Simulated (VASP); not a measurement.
# GeS (Pnma) in VASP: further runs, part 2 of 2

VASP 6.6.1. Earlier steps stand in the parts before.

## (3) Single point, r2SCAN (20.77 Å³/atom)

This run uses another cell than the first one, of 20.77 Å³/atom.

The input, POSCAR:

```
GeS
1.0
   10.5096001674      0.0000000000      0.0000000000
    0.0000000000      3.5989944087      0.0000000000
    0.0000000000      0.0000000000      4.3934707688
Ge S
4 4
Direct
    0.1235981785      0.2500000000      0.1288459727
    0.3764018215      0.7500000000      0.6288459727
    0.6235981785      0.2500000000      0.3711540273
    0.8764018215      0.7500000000      0.8711540273
    0.8480361290      0.2500000000      0.5098856789
    0.6519638710      0.7500000000      0.0098856789
    0.3480361290      0.2500000000      0.9901143211
    0.1519638710      0.7500000000      0.4901143211
```

The input, INCAR.step1:

```
SYSTEM = GeS
PREC = Accurate ; ENCUT = 550
ISMEAR = 0 ; SIGMA = 0.02
LREAL = .FALSE. ; LASPH = .TRUE.
NELM = 120 ; NBANDS = 50
GGA = PE ; ALGO = Normal
EDIFF = 1E-5 ; LWAVE = .TRUE.
LCHARG = .FALSE. ; GGA_COMPAT = .FALSE.
```

The input, INCAR.step2:

```
SYSTEM = GeS
PREC = Accurate ; ENCUT = 550
EDIFF = 1E-6 ; ISMEAR = 0
SIGMA = 0.02 ; LREAL = .FALSE.
LASPH = .TRUE. ; NELM = 120
ALGO = Normal ; ISIF = 2
LWAVE = .FALSE. ; LCHARG = .TRUE.
METAGGA = R2SCAN ; LMIXTAU = .TRUE.
LELF = .TRUE. ; LVHAR = .TRUE.
NBANDS = 50 ; ISTART = 1
GGA_COMPAT = .FALSE.
```

The input, KPOINTS:

```
regular mesh
0
G
  4 8 6
  0 0 0
```

Potentials or basis: VASP PAW PBE potentials, release 64 (Ge_d, S).

On the command line:

```sh
$ cat potpaw_PBE.64/Ge_d/POTCAR potpaw_PBE.64/S/POTCAR > POTCAR
$ cp INCAR.step1 INCAR
$ mpirun -np 1 vasp_std > vasp.out
$ cp INCAR.step2 INCAR
$ mpirun -np 1 vasp_std > vasp.out
```

OUTCAR:

```text
SYSTEM = GeS
   PREC = Accurate
   ENCUT = 550
   EDIFF = 1E-6
   ISMEAR = 0
   LREAL = .FALSE.
   LASPH = .TRUE.
   NELM = 120
   ISIF = 2
   METAGGA = R2SCAN
   ISTART = 1

 ion  position               nearest neighbor table
   1  0.124  0.250  0.129-   8 2.42   8 2.42   7 2.44
   2  0.376  0.750  0.629-   7 2.42   7 2.42   8 2.44
   3  0.624  0.250  0.371-   6 2.42   6 2.42   5 2.44
   4  0.876  0.750  0.871-   5 2.42   5 2.42   6 2.44
   5  0.848  0.250  0.510-   4 2.42   4 2.42   3 2.44
   6  0.652  0.750  0.010-   3 2.42   3 2.42   4 2.44
   7  0.348  0.250  0.990-   2 2.42   2 2.42   1 2.44
   8  0.152  0.750  0.490-   1 2.42   1 2.42   2 2.44
[... 1487 lines left out ...]
  Total        1.4415267      1.4888728      1.5579197      0.0000000     -0.0000000      0.0000000
  in kB       13.8981873     14.3546653     15.0203668      0.0000000     -0.0000000      0.0000000
  external PRESSURE =      14.4244065 kB  Pullay stress =       0.0000000 kB

 VOLUME and BASIS-vectors are now :
 -----------------------------------------------------------------------------
  energy-cutoff  :      550.00
  volume of cell :      166.18
      direct lattice vectors                 reciprocal lattice vectors
    10.509600167  0.000000000  0.000000000     0.095151098  0.000000000  0.000000000
     0.000000000  3.598994409  0.000000000     0.000000000  0.277855391  0.000000000
     0.000000000  0.000000000  4.393470769     0.000000000  0.000000000  0.227610482

 POSITION                                       TOTAL-FORCE (eV/Angst)
 -----------------------------------------------------------------------------------
      1.29897      0.89975      0.56608        -0.000116      0.000000     -0.000907
      3.95583      2.69925      2.76282         0.000116     -0.000000     -0.000907
      6.55377      0.89975      1.63065        -0.000116      0.000000      0.000907
      9.21063      2.69925      3.82739         0.000116      0.000000      0.000907
      8.91252      0.89975      2.24017        -0.007152      0.000000     -0.005651
      6.85188      2.69925      0.04343         0.007152      0.000000     -0.005651
      3.65772      0.89975      4.35004        -0.007152     -0.000000      0.005651
      1.59708      2.69925      2.15330         0.007152      0.000000      0.005651
 -----------------------------------------------------------------------------------
    total drift:                                0.000000     -0.000000     -0.000000

  FREE ENERGIE OF THE ION-ELECTRON SYSTEM (eV)
  ---------------------------------------------------
  free  energy   TOTEN  =       -89.5563977146 eV

  energy  without entropy=      -89.5563977146  energy(sigma->0) =      -89.55639771
```

OUTCAR.step1:

```text
SYSTEM = GeS
   PREC = Accurate
   ENCUT = 550
   ISMEAR = 0
   LREAL = .FALSE.
   LASPH = .TRUE.
   NELM = 120
[... 1519 lines left out ...]
      6.85188      2.69925      0.04343        -0.112637      0.000000     -0.216535
      3.65772      0.89975      4.35004         0.112637     -0.000000      0.216535
      1.59708      2.69925      2.15330        -0.112637      0.000000      0.216535
 -----------------------------------------------------------------------------------
    total drift:                                0.000000     -0.000000     -0.000000

  FREE ENERGIE OF THE ION-ELECTRON SYSTEM (eV)
  ---------------------------------------------------
  free  energy   TOTEN  =       -36.5738758911 eV

  energy  without entropy=      -36.5738758911  energy(sigma->0) =      -36.57387589
```

OSZICAR.step1:

```text
N       E                     dE             d eps       ncg     rms          rms(c)
DAV:   1     0.965842419750E+03    0.96584E+03   -0.37058E+04  7604   0.369E+03
DAV:   2     0.163179615382E+03   -0.80266E+03   -0.76507E+03  6000   0.100E+03
DAV:   3    -0.195598191958E+02   -0.18274E+03   -0.17352E+03  6776   0.239E+02
DAV:   4    -0.367227526970E+02   -0.17163E+02   -0.16815E+02  7414   0.780E+01
DAV:   5    -0.373117400611E+02   -0.58899E+00   -0.58615E+00  7080   0.150E+01    0.137E+01
DAV:   6    -0.365904402418E+02    0.72130E+00   -0.14377E+00  8778   0.648E+00    0.886E+00
DAV:   7    -0.365852217294E+02    0.52185E-02   -0.66979E-01  7786   0.297E+00    0.181E+00
DAV:   8    -0.365732074551E+02    0.12014E-01   -0.81239E-02  8226   0.198E+00    0.437E-01
DAV:   9    -0.365736992780E+02   -0.49182E-03   -0.10986E-02  7156   0.628E-01    0.161E-01
DAV:  10    -0.365738165791E+02   -0.11730E-03   -0.95140E-04  7886   0.156E-01    0.731E-02
DAV:  11    -0.365738745389E+02   -0.57960E-04   -0.84789E-05  7200   0.639E-02    0.252E-02
DAV:  12    -0.365738758911E+02   -0.13522E-05   -0.20804E-05  5138   0.228E-02
   1 F= -.36573876E+02 E0= -.36573876E+02  d E =-.310752E-26
```

Run time: 45 min. Hardware: 1 thread of AMD EPYC 9755, shared host; peak memory 0.53 GiB.

What came out:

| Quantity | Value |
| --- | --- |
| Free energy | -89.5564 eV |
| Pressure | 1.4 GPa |
| Largest force | 0.009 eV/Å |
| Band gap on the k mesh | 1.28 eV |

Forces on the atoms (eV/Å):
```
Ge   0.000  0.000 -0.001
Ge   0.000  0.000 -0.001
Ge   0.000  0.000  0.001
Ge   0.000  0.000  0.001
S   -0.007  0.000 -0.006
S    0.007  0.000 -0.006
S   -0.007  0.000  0.006
S    0.007  0.000  0.006
```

Stress tensor (GPa, compression positive):
```
1.39 0.00 0.00
0.00 1.44 0.00
0.00 0.00 1.50
```

Caveat: the PAW data sets were made with another functional, which shifts forces and pressure a little. A k mesh can miss the band edges.
